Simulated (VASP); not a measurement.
# Cs (P6/mmm) in VASP: a series of runs

Runs on Cs. Level: RPBE. Tasks: single point.

Program: VASP 6.6.1. These are calculated values, not measurements. Logs are shortened: lines on timing, memory, paths and dates and some standing lists are left out, and cuts for length are marked.

## (1) The cell of the first run

Symmetry: P6/mmm, No. 191, hexagonal system. The conventional cell has a = 9.127 Å, b = 9.127 Å, c = 5.486 Å, α = 90.00°, β = 90.00°, γ = 120.00°.

This isn't the form of Cs at room conditions, which is bcc.

## (2) Single point, RPBE

Contents of INCAR:

```
SYSTEM = Cs
PREC = Accurate
ENCUT = 520
EDIFF = 1E-7
ISMEAR = -1
SIGMA = 0.1
LREAL = .False.
LASPH = .True.
NELM = 60
ALGO = Normal
ISIF = 2
LWAVE = .False.
LCHARG = .True.
GGA = RP
LELF = .True.
LVHAR = .True.
NBANDS = 20
```

Contents of KPOINTS:

```
regular mesh
0
Gamma
  5 5 6
  0 0 0
```

Contents of POSCAR:

```
Cs
1.0
    9.1268086770      0.0000000000      0.0000000000
   -4.5634043385      7.9040481697      0.0000000000
    0.0000000000      0.0000000000      5.4855412131
Cs
3
Direct
    0.0000000000      0.0000000000      0.0000000000
    0.3333333333      0.6666666667      0.5000000000
    0.6666666667      0.3333333333      0.5000000000
```

Potentials or basis: VASP PAW PBE potentials, release 64 (Cs_sv).

On the command line:

```bash
> cat potpaw_PBE.64/Cs_sv/POTCAR > POTCAR
> mpirun -np 1 vasp_std > vasp.out
```

OUTCAR:

```text
SYSTEM = Cs
   PREC = Accurate
   ENCUT = 520
   EDIFF = 1E-7
   ISMEAR = -1
   LREAL = .False.
   LASPH = .True.
   NELM = 60
   ISIF = 2
   GGA = RP

 ion  position               nearest neighbor table
   1  0.000  0.000  0.000-
   2  0.333  0.667  0.500-
   3  0.667  0.333  0.500-

  LATTYP: Found a hexagonal cell.
 ALAT       =     9.1268086770
 C/A-ratio  =     0.6010360694

  Lattice vectors:

 A1 = (   9.1268086770,   0.0000000000,   0.0000000000)
 A2 = (  -4.5634043385,   7.9040481697,   0.0000000000)
 A3 = (   0.0000000000,   0.0000000000,   5.4855412131)

Analysis of symmetry for initial positions (statically):
=====================================================================
 Subroutine PRICEL returns:
 Original cell was already a primitive cell.

 Routine SETGRP: Setting up the symmetry group for a
 hexagonal supercell.

 Subroutine GETGRP returns: Found 24 space group operations
 (whereof 24 operations were pure point group operations)
 out of a pool of 24 trial point group operations.

The static configuration has the point symmetry D_6h.

Analysis of symmetry for dynamics (positions and initial velocities):
=====================================================================
 Subroutine PRICEL returns:
 Original cell was already a primitive cell.

 Routine SETGRP: Setting up the symmetry group for a
 hexagonal supercell.

 Subroutine GETGRP returns: Found 24 space group operations
 (whereof 24 operations were pure point group operations)
 out of a pool of 24 trial point group operations.

The dynamic configuration has the point symmetry D_6h.

 Subroutine INISYM returns: Found 24 space group operations
 (whereof 24 operations are pure point group operations),
 and found     1 'primitive' translations

----------------------------------------------------------------------------------------

                                     Primitive cell

  volume of cell :     395.7200

  direct lattice vectors                    reciprocal lattice vectors
     9.126808677  0.000000000  0.000000000     0.109567324  0.063258724  0.000000000
    -4.563404338  7.904048170  0.000000000     0.000000000  0.126517448  0.000000000
     0.000000000  0.000000000  5.485541213     0.000000000  0.000000000  0.182297418

  length of vectors
     9.126808677  9.126808677  5.485541213     0.126517448  0.126517448  0.182297418

  position of ions in fractional coordinates (direct lattice)
     0.000000000  0.000000000  0.000000000
     0.333333333  0.666666667  0.500000000
     0.666666667  0.333333333  0.500000000

  ion indices of the primitive-cell ions
   primitive index   ion index
                 1           1
                 2           2
                 3           3

----------------------------------------------------------------------------------------

 KPOINTS: regular mesh

Automatic generation of k-mesh.
 Grid dimensions read from file:
 generate k-points for:    5    5    6

 Generating k-lattice:

  Cartesian coordinates                     Fractional coordinates (reciprocal lattice)
     0.021913465  0.012651745  0.000000000     0.200000000  0.000000000  0.000000000
     0.000000000  0.025303490  0.000000000     0.000000000  0.200000000  0.000000000
     0.000000000  0.000000000  0.030382903     0.000000000  0.000000000  0.166666667

  Length of vectors
     0.025303490  0.025303490  0.030382903

  Shift w.r.t. Gamma in fractional coordinates (k-lattice)
     0.000000000  0.000000000  0.000000000

 Subroutine IBZKPT returns following result:
 ===========================================

 Found     20 irreducible k-points:

 Following reciprocal coordinates:
            Coordinates               Weight
  0.000000  0.000000  0.000000      1.000000
  0.200000 -0.000000  0.000000      6.000000
  0.400000 -0.000000  0.000000      6.000000
  0.200000  0.200000  0.000000      6.000000
  0.400000  0.200000  0.000000      6.000000
  0.000000  0.000000  0.166667      2.000000
[... 12 lines left out ...]
  0.200000  0.200000  0.500000      6.000000
  0.400000  0.200000  0.500000      6.000000
   k-points           NKPTS =     20   k-points in BZ     NKDIM =     20   number of bands    NBANDS=     20
   number of dos      NEDOS =    301   number of ions     NIONS =      3
   total plane-waves  NPLWV = 205800
   dimension x,y,z NGX =    70 NGY =   70 NGZ =   42
   dimension x,y,z NGXF=   140 NGYF=  140 NGZF=   84
   ions per type =               3
   NGX,Y,Z   is equivalent  to a cutoff of  12.75, 12.75, 12.73 a.u.
   NGXF,Y,Z  is equivalent  to a cutoff of  25.50, 25.50, 25.46 a.u.
 SYSTEM =  Cs
   PREC   = accura    normal or accurate (medium, high low for compatibility)
   ISTART =      0    job   : 0-new  1-cont  2-samecut
   ICHARG =      2    charge: 1-file 2-atom 10-const
   ISPIN  =      1    spin polarized calculation?
   LNONCOLLINEAR =      F non collinear calculations
   LSORBIT =      F    spin-orbit coupling
   LASPH  =      T    aspherical Exc in radial PAW
   ENCUT  =  520.0 eV  38.22 Ry    6.18 a.u.  16.97 16.97 10.20*2*pi/ulx,y,z
   NELM   =     60;   NELMIN=  2; NELMDL= -5     # of ELM steps
   EDIFF  = 0.1E-06   stopping-criterion for ELM
   LREAL  =      F    real-space projection
   EDIFFG = 0.1E-05   stopping-criterion for IOM
   NSW    =      0    number of steps for IOM
   IBRION =     -1    ionic relax: 0-MD 1-quasi-New 2-CG
   NFREE  =      0    steps in history (QN), initial steepest desc. (CG)
   ISIF   =      2    stress and relaxation
   ISYM   =      2    0-nonsym 1-usesym 2-fastsym
   POTIM  = 0.5000    time-step for ionic-motion
   TEBEG  =    0.0;   TEEND  =   0.0 temperature during run
   PSTRESS=    0.0 pullay stress
   NELECT =      27.0000    total number of electrons
   NUPDOWN=      -1.0000    fix difference up-down
   EMIN   =  10.00;   EMAX   =-10.00  energy-range for DOS
   EFERMI =   0.00;   METHOD = LEGACY
   ISMEAR =    -1;   SIGMA  =   0.10  broadening in eV -4-tet -1-fermi 0-gaus
   EFERMI_NEDOS =   21; number of points for ismear=-14 and -15
   IALGO  =     38    algorithm
   IMIX   =      4    mixing-type and parameters
     AMIX     =   0.40;   BMIX     =  1.00
     AMIX_MAG =   1.60;   BMIX_MAG =  1.00
  volume/ion in A,a.u.               =     131.91       890.15
  Fermi-wavevector in a.u.,A,eV,Ry     =   0.668960  1.264151  6.088707  0.447507
  Thomas-Fermi vector in A             =   1.744030
   LORBIT       =      0    0 simple, 1 ext, 2 COOP (PROOUT), +10 PAW based schemes
   GGA     = RP    functional components
   LHFCALC =     F    Hartree Fock is set to
   AEXX    =    0.0000 exact exchange contribution
   IVDW    =     0    specifies the selected vdW correction
   LEPSILON=     F    determine dielectric tensor
   LRPA    =     F    only Hartree local field effects (RPA)
 non-spin polarized calculation
  energy-cutoff  :      520.00
  volume of cell :      395.72
 maximum number of plane-waves:     10676
 NGX is ok and might be reduce to    70

 number of electron      26.9999997 magnetization

 Free energy of the ion-electron system (eV)
  ---------------------------------------------------
  ext. energy  EPLUGINS =         0.00000000
  ---------------------------------------------------
  free energy    TOTEN  =        -2.25000360 eV

  energy without entropy =       -2.12040128  energy(sigma->0) =       -2.18520244

 E-fermi :   0.2628     XC(G=0):  -4.9430

 val. band max:        0.1769914074   @ k =   0.4000   0.2000   0.1667
 cond. band min:       0.2695547104   @ k =   0.0000   0.0000   0.5000
 fundamental gap:      0.0925633030
 Fermi energy:         0.2627802914

 k-point     1 :       0.0000    0.0000    0.0000
  band No.  band energies     occupation
      1     -23.7641      2.00000
      2     -23.7594      2.00000
      3     -23.6831      2.00000
      4     -10.6110      2.00000
      5     -10.6110      2.00000
      6     -10.5540      2.00000
[... 12 lines left out ...]
     19       1.2507      0.00010
     20       2.4055      0.00000

 k-point     2 :       0.2000   -0.0000    0.0000
  band No.  band energies     occupation
      1     -23.7637      2.00000
      2     -23.7598      2.00000
      3     -23.6831      2.00000
      4     -10.6146      2.00000
      5     -10.6081      2.00000
      6     -10.5539      2.00000
[... 12 lines left out ...]
     19       1.7647      0.00000
     20       2.4399      0.00000

 k-point     3 :       0.4000   -0.0000    0.0000
  band No.  band energies     occupation
      1     -23.7628      2.00000
      2     -23.7607      2.00000
      3     -23.6831      2.00000
      4     -10.6196      2.00000
      5     -10.5982      2.00000
      6     -10.5620      2.00000
[... 12 lines left out ...]
     19       2.0440      0.00000
     20       2.0887      0.00000

 k-point     4 :       0.2000    0.2000    0.0000
  band No.  band energies     occupation
      1     -23.7630      2.00000
      2     -23.7605      2.00000
      3     -23.6831      2.00000
      4     -10.6176      2.00000
      5     -10.6016      2.00000
      6     -10.5608      2.00000
[... 12 lines left out ...]
     19       2.0307      0.00000
     20       2.1901      0.00000

 k-point     5 :       0.4000    0.2000    0.0000
  band No.  band energies     occupation
      1     -23.7622      2.00000
      2     -23.7613      2.00000
      3     -23.6831      2.00000
      4     -10.6191      2.00000
      5     -10.5913      2.00000
      6     -10.5731      2.00000
[... 12 lines left out ...]
     19       2.0267      0.00000
     20       2.0385      0.00000

 k-point     6 :       0.0000    0.0000    0.1667
  band No.  band energies     occupation
      1     -23.7637      2.00000
      2     -23.7589      2.00000
      3     -23.6826      2.00000
      4     -10.6092      2.00000
      5     -10.6092      2.00000
      6     -10.5665      2.00000
[... 12 lines left out ...]
     19       1.5275      0.00001
     20       2.3294      0.00000

 k-point     7 :       0.2000   -0.0000    0.1667
  band No.  band energies     occupation
      1     -23.7633      2.00000
      2     -23.7593      2.00000
      3     -23.6826      2.00000
      4     -10.6123      2.00000
      5     -10.6060      2.00000
      6     -10.5656      2.00000
[... 12 lines left out ...]
     19       1.9312      0.00000
     20       2.4485      0.00000
[... 185 lines left out ...]
 k-point    16 :       0.0000    0.0000    0.5000
  band No.  band energies     occupation
      1     -23.7623      2.00000
      2     -23.7576      2.00000
      3     -23.6813      2.00000
      4     -10.6143      2.00000
      5     -10.6038      2.00000
      6     -10.6038      2.00000
[... 12 lines left out ...]
     19       2.0527      0.00000
     20       2.0527      0.00000

 k-point    17 :       0.2000   -0.0000    0.5000
  band No.  band energies     occupation
      1     -23.7619      2.00000
      2     -23.7580      2.00000
      3     -23.6813      2.00000
      4     -10.6137      2.00000
      5     -10.6056      2.00000
      6     -10.5999      2.00000
[... 12 lines left out ...]
     19       1.9935      0.00000
     20       2.0414      0.00000

 k-point    18 :       0.4000   -0.0000    0.5000
  band No.  band energies     occupation
      1     -23.7610      2.00000
      2     -23.7589      2.00000
      3     -23.6813      2.00000
      4     -10.6117      2.00000
      5     -10.6082      2.00000
      6     -10.6022      2.00000
[... 12 lines left out ...]
     19       1.6442      0.00000
     20       1.9479      0.00000

 k-point    19 :       0.2000    0.2000    0.5000
  band No.  band energies     occupation
      1     -23.7612      2.00000
      2     -23.7587      2.00000
      3     -23.6813      2.00000
      4     -10.6121      2.00000
      5     -10.6103      2.00000
      6     -10.6017      2.00000
[... 12 lines left out ...]
     19       1.8409      0.00000
     20       2.0289      0.00000

 k-point    20 :       0.4000    0.2000    0.5000
  band No.  band energies     occupation
      1     -23.7605      2.00000
      2     -23.7595      2.00000
      3     -23.6813      2.00000
      4     -10.6136      2.00000
      5     -10.6096      2.00000
      6     -10.6048      2.00000
[... 12 lines left out ...]
     19       1.9009      0.00000
     20       2.1220      0.00000

------------------------ aborting loop because EDIFF is reached ----------------------------------------

  FORCE on cell =-STRESS in cart. coord.  units (eV):
  Direction    XX          YY          ZZ          XY          YZ          ZX
  --------------------------------------------------------------------------------------
  -------------------------------------------------------------------------------------
  Total        0.0362942      0.0362942     -0.0122202      0.0000000      0.0000000      0.0000000
  in kB        0.1469468      0.1469468     -0.0494768      0.0000000      0.0000000      0.0000000
  external PRESSURE =       0.0814723 kB  Pullay stress =       0.0000000 kB

 VOLUME and BASIS-vectors are now :
 -----------------------------------------------------------------------------
  energy-cutoff  :      520.00
  volume of cell :      395.72
      direct lattice vectors                 reciprocal lattice vectors
     9.126808677  0.000000000  0.000000000     0.109567324  0.063258724  0.000000000
    -4.563404338  7.904048170  0.000000000     0.000000000  0.126517448  0.000000000
     0.000000000  0.000000000  5.485541213     0.000000000  0.000000000  0.182297418

 POSITION                                       TOTAL-FORCE (eV/Angst)
 -----------------------------------------------------------------------------------
      0.00000      0.00000      0.00000         0.000000      0.000000      0.000000
     -0.00000      5.26937      2.74277        -0.000000      0.000000      0.000000
      4.56340      2.63468      2.74277         0.000000      0.000000      0.000000
 -----------------------------------------------------------------------------------
    total drift:                                0.000000     -0.000000     -0.000000

  FREE ENERGIE OF THE ION-ELECTRON SYSTEM (eV)
  ---------------------------------------------------
  free  energy   TOTEN  =        -2.2500035978 eV

  energy  without entropy=       -2.1204012794  energy(sigma->0) =       -2.18520244
```

Wall time 2.2 min (1 thread of Intel Xeon Platinum 8488C (Sapphire Rapids), shared host); peak memory 0.52 GiB.

Results:

| Item | Value |
| --- | --- |
| Free energy | -2.2500 eV |
| Pressure | 0.0 GPa |
| Band gap on the k mesh | zero (an odd number of electrons rules out a gap without spin polarisation) |

Levels at points of the mesh, in eV from the Fermi level:
```
           k point  band 11  band 12  band 13  band 14  band 15  band 16
(0.00, 0.00, 0.00)   -10.75   -10.73    -1.53     0.74     0.81     0.81
(0.00, 0.00, 0.50)   -10.75   -10.75    -0.20     0.01     0.83     0.83
```

Caveat: the PAW data sets were made with another functional, which shifts forces and pressure a little; spin-orbit coupling is left out, which moves the levels of the heavy elements.

## (3) Single point, RPBE (131.91 Å³/atom)

Contents of INCAR:

```
SYSTEM = Cs
  ALGO = Normal
  EDIFF = 1E-6
  ENCUT = 520
  GGA = RP
  ISIF = 2
  ISMEAR = -1
  LASPH = .TRUE.
  LCHARG = .FALSE.
  LREAL = .FALSE.
  LWAVE = .FALSE.
  NBANDS = 20
  NELM = 100
  PREC = Accurate
  SIGMA = 0.1
```

Contents of KPOINTS:

```
k-points
0
G
  5 5 7
  0 0 0
```

POSCAR is that of step 2.

Potentials or basis: VASP PAW PBE potentials, release 64 (Cs_sv).

On the command line:

```bash
> cat potpaw_PBE.64/Cs_sv/POTCAR > POTCAR
> mpirun -np 1 vasp_std > vasp.out
```

Wall time 94 s (1 thread of Intel Xeon Platinum 8488C (Sapphire Rapids), shared host); peak memory 0.51 GiB.

Results (log left out):

* Free energy: -2.2549 eV
* Pressure: 0.0 GPa
* Band gap on the k mesh: zero (an odd number of electrons rules out a gap without spin polarisation)

Levels at points of the mesh, in eV from the Fermi level:
```tsv
k point	band 10	band 11	band 12	band 13	band 14	band 15	band 16	band 17
(0.00, 0.00, 0.00)	-10.75	-10.75	-10.73	-1.52	0.74	0.81	0.81	0.83
```

Caveat: the PAW data sets were made with another functional, which shifts forces and pressure a little; spin-orbit coupling is left out, which moves the levels of the heavy elements.

The gap in the log of VASP goes by the Fermi energy; the results here count the filled bands.